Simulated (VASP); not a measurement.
# ThSi3 (Pm-3m) in VASP: further runs

Runs on ThSi3. Level: PBE. Tasks: single point.

Everything below comes from runs of VASP 6.6.1. Logs are shortened: lines on timing, memory, paths and dates and some standing lists are left out, and cuts for length are marked.

**1. The cell of the first run**

The structure is cubic, space group Pm-3m (No. 221). The conventional cell has a = 4.568 Å, b = 4.568 Å, c = 4.568 Å, α = 90.00°, β = 90.00°, γ = 90.00°. Within 4.2 Å of Th (site symmetry m-3m) lie 12 Si at 3.23 Å. Within 4.2 Å of Si (site symmetry 4/mmm) lie 4 Th at 3.23 Å and 8 Si at 3.23 Å.

**2. Single point, PBE**

The input, INCAR:

```
ALGO = Normal
EDIFF = 1E-7
ENCUT = 520
GGA = PE
ISIF = 2
ISMEAR = 0
LASPH = True
LCHARG = False
LREAL = False
LWAVE = False
NBANDS = 20
NELM = 60
PREC = Accurate
SIGMA = 0.05
```

The input, KPOINTS:

```
k-points
0
Gamma
  4 4 4
```

The input, POSCAR:

```
ThSi3
1.0
    4.5682501716      0.0000000000      0.0000000000
    0.0000000000      4.5682501716      0.0000000000
    0.0000000000      0.0000000000      4.5682501716
Th Si
1 3
Direct
    0.0000000000      0.0000000000      0.0000000000
    0.0000000000      0.5000000000      0.5000000000
    0.5000000000      0.5000000000      0.0000000000
    0.5000000000      0.0000000000      0.5000000000
```

Potentials or basis: VASP PAW PBE potentials, release 64 (Th, Si).

Launch:

```
cat potpaw_PBE.64/Th/POTCAR potpaw_PBE.64/Si/POTCAR > POTCAR
mpirun -np 1 vasp_std > vasp.out
```

OUTCAR:

```text
EDIFF = 1E-7
   ENCUT = 520
   GGA = PE
   ISIF = 2
   ISMEAR = 0
   LASPH = True
   LREAL = False
   NELM = 60
   PREC = Accurate

 ion  position               nearest neighbor table
   1  0.000  0.000  0.000-   2 3.23   3 3.23   4 3.23   2 3.23   4 3.23   2 3.23   3 3.23   2 3.23
                             3 3.23   4 3.23   4 3.23   3 3.23
   2  0.000  0.500  0.500-   1 3.23   1 3.23   1 3.23   1 3.23
   3  0.500  0.500  0.000-   1 3.23   1 3.23   1 3.23   1 3.23
   4  0.500  0.000  0.500-   1 3.23   1 3.23   1 3.23   1 3.23

  LATTYP: Found a simple cubic cell.
 ALAT       =     4.5682501716

  Lattice vectors:

 A1 = (   4.5682501716,   0.0000000000,   0.0000000000)
 A2 = (   0.0000000000,   4.5682501716,   0.0000000000)
 A3 = (   0.0000000000,   0.0000000000,   4.5682501716)

Analysis of symmetry for initial positions (statically):
=====================================================================
 Subroutine PRICEL returns:
 Original cell was already a primitive cell.

 Routine SETGRP: Setting up the symmetry group for a
 simple cubic supercell.

 Subroutine GETGRP returns: Found 48 space group operations
 (whereof 48 operations were pure point group operations)
 out of a pool of 48 trial point group operations.

The static configuration has the point symmetry O_h .

Analysis of symmetry for dynamics (positions and initial velocities):
=====================================================================
 Subroutine PRICEL returns:
 Original cell was already a primitive cell.

 Routine SETGRP: Setting up the symmetry group for a
 simple cubic supercell.

 Subroutine GETGRP returns: Found 48 space group operations
 (whereof 48 operations were pure point group operations)
 out of a pool of 48 trial point group operations.

The dynamic configuration has the point symmetry O_h .

 Subroutine INISYM returns: Found 48 space group operations
 (whereof 48 operations are pure point group operations),
 and found     1 'primitive' translations

----------------------------------------------------------------------------------------

                                     Primitive cell

  volume of cell :      95.3344

  direct lattice vectors                    reciprocal lattice vectors
     4.568250172  0.000000000  0.000000000     0.218902197  0.000000000  0.000000000
     0.000000000  4.568250172  0.000000000     0.000000000  0.218902197  0.000000000
     0.000000000  0.000000000  4.568250172     0.000000000  0.000000000  0.218902197

  length of vectors
     4.568250172  4.568250172  4.568250172     0.218902197  0.218902197  0.218902197

  position of ions in fractional coordinates (direct lattice)
     0.000000000  0.000000000  0.000000000
     0.000000000  0.500000000  0.500000000
     0.500000000  0.500000000  0.000000000
     0.500000000  0.000000000  0.500000000

  ion indices of the primitive-cell ions
   primitive index   ion index
                 1           1
                 2           2
                 3           3
                 4           4

----------------------------------------------------------------------------------------

 KPOINTS: k-points

Automatic generation of k-mesh.
 Grid dimensions read from file:
 generate k-points for:    4    4    4

 Generating k-lattice:

  Cartesian coordinates                     Fractional coordinates (reciprocal lattice)
     0.054725549  0.000000000  0.000000000     0.250000000  0.000000000  0.000000000
     0.000000000  0.054725549  0.000000000     0.000000000  0.250000000  0.000000000
     0.000000000  0.000000000  0.054725549     0.000000000  0.000000000  0.250000000

  Length of vectors
     0.054725549  0.054725549  0.054725549

  Shift w.r.t. Gamma in fractional coordinates (k-lattice)
     0.000000000  0.000000000  0.000000000

 Subroutine IBZKPT returns following result:
 ===========================================

 Found     10 irreducible k-points:

 Following reciprocal coordinates:
            Coordinates               Weight
  0.000000  0.000000  0.000000      1.000000
  0.250000  0.000000  0.000000      6.000000
  0.500000  0.000000  0.000000      3.000000
  0.250000  0.250000  0.000000     12.000000
  0.500000  0.250000  0.000000     12.000000
  0.500000  0.500000  0.000000      3.000000
  0.250000  0.250000  0.250000      8.000000
  0.500000  0.250000  0.250000     12.000000
  0.500000  0.500000  0.250000      6.000000
  0.500000  0.500000  0.500000      1.000000
   k-points           NKPTS =     10   k-points in BZ     NKDIM =     10   number of bands    NBANDS=     20
   number of dos      NEDOS =    301   number of ions     NIONS =      4
   total plane-waves  NPLWV =  46656
   dimension x,y,z NGX =    36 NGY =   36 NGZ =   36
   dimension x,y,z NGXF=    72 NGYF=   72 NGZF=   72
   ions per type =               1   3
   NGX,Y,Z   is equivalent  to a cutoff of  13.10, 13.10, 13.10 a.u.
   NGXF,Y,Z  is equivalent  to a cutoff of  26.20, 26.20, 26.20 a.u.
 SYSTEM =  unknown system
   PREC   = accura    normal or accurate (medium, high low for compatibility)
   ISTART =      0    job   : 0-new  1-cont  2-samecut
   ICHARG =      2    charge: 1-file 2-atom 10-const
   ISPIN  =      1    spin polarized calculation?
   LNONCOLLINEAR =      F non collinear calculations
   LSORBIT =      F    spin-orbit coupling
   LASPH  =      T    aspherical Exc in radial PAW
   ENCUT  =  520.0 eV  38.22 Ry    6.18 a.u.   8.49  8.49  8.49*2*pi/ulx,y,z
   NELM   =     60;   NELMIN=  2; NELMDL= -5     # of ELM steps
   EDIFF  = 0.1E-06   stopping-criterion for ELM
   LREAL  =      F    real-space projection
   EDIFFG = 0.1E-05   stopping-criterion for IOM
   NSW    =      0    number of steps for IOM
   IBRION =     -1    ionic relax: 0-MD 1-quasi-New 2-CG
   NFREE  =      0    steps in history (QN), initial steepest desc. (CG)
   ISIF   =      2    stress and relaxation
   ISYM   =      2    0-nonsym 1-usesym 2-fastsym
   POTIM  = 0.5000    time-step for ionic-motion
   TEBEG  =    0.0;   TEEND  =   0.0 temperature during run
   PSTRESS=    0.0 pullay stress
   NELECT =      24.0000    total number of electrons
   NUPDOWN=      -1.0000    fix difference up-down
   EMIN   =  10.00;   EMAX   =-10.00  energy-range for DOS
[... 5 lines left out ...]
     AMIX     =   0.40;   BMIX     =  1.00
     AMIX_MAG =   1.60;   BMIX_MAG =  1.00
  volume/ion in A,a.u.               =      23.83       160.84
  Fermi-wavevector in a.u.,A,eV,Ry     =   1.033702  1.953414 14.538368  1.068540
  Thomas-Fermi vector in A             =   2.167962
   LORBIT       =      0    0 simple, 1 ext, 2 COOP (PROOUT), +10 PAW based schemes
   GGA     = PE    functional components
   LHFCALC =     F    Hartree Fock is set to
   AEXX    =    0.0000 exact exchange contribution
   IVDW    =     0    specifies the selected vdW correction
   LEPSILON=     F    determine dielectric tensor
   LRPA    =     F    only Hartree local field effects (RPA)
 non-spin polarized calculation
 Gauss-broadening in eV      SIGMA  =   0.05
  energy-cutoff  :      520.00
  volume of cell :       95.33
 maximum number of plane-waves:      2612
 NGX is ok and might be reduce to    36
   NGX = 17   NGY = 17   NGZ = 17

 number of electron      24.0000003 magnetization

 Free energy of the ion-electron system (eV)
  ---------------------------------------------------
  ext. energy  EPLUGINS =         0.00000000
  ---------------------------------------------------
  free energy    TOTEN  =       -23.84599737 eV

  energy without entropy =      -23.83861668  energy(sigma->0) =      -23.84230703

 E-fermi :   6.3200     XC(G=0): -10.0897

 val. band max:        6.3007611662   @ k =   0.2500   0.2500   0.2500
 cond. band min:       6.4048664971   @ k =   0.5000   0.2500   0.2500
 fundamental gap:      0.1041053309
 Fermi energy:         6.3199760464

 k-point     1 :       0.0000    0.0000    0.0000
  band No.  band energies     occupation
      1     -33.1787      2.00000
      2     -11.0852      2.00000
      3     -11.0852      2.00000
      4     -11.0852      2.00000
      5      -3.6858      2.00000
      6       0.8951      2.00000
[... 12 lines left out ...]
     19       8.2868      0.00000
     20       8.7644      0.00000

 k-point     2 :       0.2500    0.0000    0.0000
  band No.  band energies     occupation
      1     -33.1770      2.00000
      2     -11.2046      2.00000
      3     -11.0736      2.00000
      4     -11.0736      2.00000
      5      -3.1363      2.00000
      6      -0.0192      2.00000
[... 12 lines left out ...]
     19       9.0374      0.00000
     20       9.2380      0.00000

 k-point     3 :       0.5000    0.0000    0.0000
  band No.  band energies     occupation
      1     -33.1754      2.00000
      2     -11.3178      2.00000
      3     -11.0620      2.00000
      4     -11.0620      2.00000
      5      -1.8549      2.00000
      6      -1.6262      2.00000
[... 12 lines left out ...]
     19       8.9676      0.00000
     20       9.0213      0.00000

 k-point     4 :       0.2500    0.2500    0.0000
  band No.  band energies     occupation
      1     -33.1754      2.00000
      2     -11.1943      2.00000
      3     -11.1779      2.00000
      4     -11.0624      2.00000
      5      -2.6584      2.00000
      6       0.1365      2.00000
[... 12 lines left out ...]
     19       8.9975      0.00000
     20       9.0803      0.00000

 k-point     5 :       0.5000    0.2500    0.0000
  band No.  band energies     occupation
      1     -33.1738      2.00000
      2     -11.2934      2.00000
      3     -11.1675      2.00000
      4     -11.0512      2.00000
      5      -1.7008      2.00000
      6      -1.0976      2.00000
[... 12 lines left out ...]
     19       8.8573      0.00000
     20       9.3221      0.00000

 k-point     6 :       0.5000    0.5000    0.0000
  band No.  band energies     occupation
      1     -33.1721      2.00000
      2     -11.2686      2.00000
      3     -11.2686      2.00000
      4     -11.0403      2.00000
      5      -1.4466      2.00000
      6      -0.3238      2.00000
[... 12 lines left out ...]
     19       8.8619      0.00000
     20       8.9119      0.00000

 k-point     7 :       0.2500    0.2500    0.2500
  band No.  band energies     occupation
      1     -33.1738      2.00000
      2     -11.1834      2.00000
      3     -11.1611      2.00000
      4     -11.1611      2.00000
      5      -2.2601      2.00000
      6       0.0804      2.00000
[... 12 lines left out ...]
     19       9.2179      0.00000
     20       9.2179      0.00000

 k-point     8 :       0.5000    0.2500    0.2500
  band No.  band energies     occupation
      1     -33.1722      2.00000
      2     -11.2702      2.00000
      3     -11.1575      2.00000
      4     -11.1441      2.00000
      5      -1.5033      2.00000
      6      -0.8209      2.00000
[... 12 lines left out ...]
     19       8.8872      0.00000
     20       9.2400      0.00000

 k-point     9 :       0.5000    0.5000    0.2500
  band No.  band energies     occupation
      1     -33.1706      2.00000
      2     -11.2467      2.00000
      3     -11.2467      2.00000
      4     -11.1340      2.00000
      5      -1.1660      2.00000
      6      -0.5526      2.00000
[... 12 lines left out ...]
     19       8.9615      0.00000
     20       9.3228      0.00000

 k-point    10 :       0.5000    0.5000    0.5000
  band No.  band energies     occupation
      1     -33.1690      2.00000
      2     -11.2244      2.00000
      3     -11.2244      2.00000
      4     -11.2244      2.00000
      5      -0.7687      2.00000
      6      -0.7687      2.00000
[... 12 lines left out ...]
     19       9.0635      0.00000
     20       9.8149      0.00000

------------------------ aborting loop because EDIFF is reached ----------------------------------------

  FORCE on cell =-STRESS in cart. coord.  units (eV):
  Direction    XX          YY          ZZ          XY          YZ          ZX
  --------------------------------------------------------------------------------------
  -------------------------------------------------------------------------------------
  Total       -8.1418494     -8.1418494     -8.1418494      0.0000000      0.0000000     -0.0000000
  in kB     -136.8308446   -136.8308446   -136.8308446      0.0000000      0.0000000     -0.0000000
  external PRESSURE =    -136.8308446 kB  Pullay stress =       0.0000000 kB

 VOLUME and BASIS-vectors are now :
 -----------------------------------------------------------------------------
  energy-cutoff  :      520.00
  volume of cell :       95.33
      direct lattice vectors                 reciprocal lattice vectors
     4.568250172  0.000000000  0.000000000     0.218902197  0.000000000  0.000000000
     0.000000000  4.568250172  0.000000000     0.000000000  0.218902197  0.000000000
     0.000000000  0.000000000  4.568250172     0.000000000  0.000000000  0.218902197

 POSITION                                       TOTAL-FORCE (eV/Angst)
 -----------------------------------------------------------------------------------
      0.00000      0.00000      0.00000         0.000000      0.000000      0.000000
      0.00000      2.28413      2.28413         0.000000      0.000000      0.000000
      2.28413      2.28413      0.00000         0.000000      0.000000      0.000000
      2.28413      0.00000      2.28413         0.000000      0.000000      0.000000
 -----------------------------------------------------------------------------------
    total drift:                               -0.000000     -0.000000     -0.000000

  FREE ENERGIE OF THE ION-ELECTRON SYSTEM (eV)
  ---------------------------------------------------
  free  energy   TOTEN  =       -23.8459973730 eV

  energy  without entropy=      -23.8386166812  energy(sigma->0) =      -23.84230703
```

Run time: 24 s. Hardware: 1 thread of Intel Xeon Platinum 8488C (Sapphire Rapids), shared host; peak memory 0.21 GiB.

Results:

```
Free energy            : -23.8460 eV
Pressure               : -13.7 GPa
Band gap on the k mesh : zero (bands 12 and 13 overlap by 2.05 eV)
```

Levels at points of the mesh, in eV from the Fermi level:
```
           k point  band 9  band 10  band 11  band 12  band 13  band 14  band 15  band 16
(0.00, 0.00, 0.00)   -2.28    -2.28     0.28     0.28     0.28     1.39     1.39     1.39
(0.50, 0.00, 0.00)   -2.72    -2.34    -0.40    -0.40     0.13     0.44     1.85     2.15
(0.50, 0.50, 0.00)   -1.76    -1.76    -0.68    -0.45     0.13     0.13     2.20     2.20
(0.50, 0.50, 0.50)   -2.25    -2.25    -2.25     1.72     1.85     1.85     1.85     2.39
```

Caveat: the cell stands under tension; spin-orbit coupling is left out, which moves the levels of the heavy elements.

**3. Single point, PBE**

This run uses another cell than the first one, of 19.24 Å³/atom.

The input, INCAR:

```
SYSTEM = ThSi3
ALGO = Fast
EDIFF = 1E-6
ENCUT = 520
GGA = PE
ISIF = 2
ISMEAR = 0
LASPH = .TRUE.
LCHARG = .TRUE.
LELF = .TRUE.
LREAL = .FALSE.
LVHAR = .TRUE.
LWAVE = .FALSE.
NBANDS = 20
NELM = 80
PREC = Accurate
SIGMA = 0.05
```

The input, KPOINTS:

```
k-points
0
G
  8 8 8
  0 0 0
```

The input, POSCAR:

```
ThSi3
1.0
    4.2539430780      0.0000000000      0.0000000000
    0.0000000000      4.2539430780      0.0000000000
    0.0000000000      0.0000000000      4.2539430780
Th Si
1 3
Direct
    0.0000000000      0.0000000000      0.0000000000
    0.0000000000      0.5000000000      0.5000000000
    0.5000000000      0.5000000000      0.0000000000
    0.5000000000      0.0000000000      0.5000000000
```

Potentials or basis: VASP PAW PBE potentials, release 64 (Th, Si).

Launch:

```
cat potpaw_PBE.64/Th/POTCAR potpaw_PBE.64/Si/POTCAR > POTCAR
mpirun -np 1 vasp_std > vasp.out
```

Run time: 62 s. Hardware: 1 thread of Intel Xeon Platinum 8488C (Sapphire Rapids), shared host; peak memory 0.22 GiB.

Results (log left out):

| Quantity | Value |
| --- | --- |
| Free energy | -24.7986 eV |
| Pressure | -0.2 GPa |
| Band gap on the k mesh | zero (bands 12 and 13 overlap by 2.86 eV) |

Levels at points of the mesh, in eV from the Fermi level:
```tsv
k point	band 8	band 9	band 10	band 11	band 12	band 13	band 14	band 15	band 16	band 17
(0.00, 0.00, 0.00)	-2.72	-2.72	-2.72	0.13	0.13	0.13	1.26	1.26	1.26	1.87
(0.50, 0.00, 0.00)	-3.55	-3.55	-3.18	-0.54	-0.54	0.30	0.89	1.96	2.45	3.12
(0.50, 0.50, 0.00)	-5.19	-2.36	-2.36	-1.00	-0.75	0.20	0.20	2.67	2.67	2.89
(0.50, 0.50, 0.50)	-5.54	-2.19	-2.19	-2.19	2.28	2.28	2.28	2.38	2.99	2.99
```

Caveat: spin-orbit coupling is left out, which moves the levels of the heavy elements.

[end of part 1 of 2]

The gap in the log of VASP goes by the Fermi energy; the results here count the filled bands.